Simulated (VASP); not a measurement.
A run of VASP 6.6.1 is set up as follows.

File INCAR:

```
ALGO     = Fast           # electronic algorithm
EDIFF    = 1E-6           # SCF threshold, eV
ENCUT    = 520            # plane-wave cutoff, eV
GGA      = PS             # functional
ISIF     = 2              # what is computed and relaxed
ISMEAR   = 0              # smearing method
LASPH    = T              # aspherical terms in the spheres
LCHARG   = F              # write CHGCAR
LREAL    = F              # projectors in reciprocal space
LWAVE    = F              # write WAVECAR
NBANDS   = 21             # bands
NELM     = 80             # most SCF steps
PREC     = Accurate       # precision mode
SIGMA    = 0.15           # smearing width, eV
```

File KPOINTS:

```
k-points
0
Gamma
  24 24 12
```

Contents of POSCAR:

```
Ru
1.0
    2.7057993342      0.0000000000      0.0000000000
   -1.3528996671      2.3432909610      0.0000000000
    0.0000000000      0.0000000000      4.0678050000
Ru
2
Direct
    0.3333333333      0.6666666667      0.2500000000
    0.6666666667      0.3333333333      0.7500000000
```

Potentials or basis: VASP PAW PBE potentials, release 64 (Ru_pv).

Command:

```sh
$ cat potpaw_PBE.64/Ru_pv/POTCAR > POTCAR
$ mpirun -np 1 vasp_std > vasp.out
```

(1) Predict the pressure.

(2) Estimate the band gap on the k mesh.

## Answers

(1) 14.0 GPa.

(2) zero (bands 14 and 15 overlap by 3.48 eV).

Caveat: the cell differs from its parent crystal (strain -0.0500 x Voigt [0, 0, 1, 0, 0, 0]); the stress differs along the axes, from 5 to 32 GPa; the PAW data sets were made with another functional, which shifts forces and pressure a little.

Run time: the PBEsol single point behind this (2 atoms in its input) took 74 s of wall time on one MPI rank of Intel Xeon 6975P-C (Granite Rapids). The host was shared, so the time is rough.
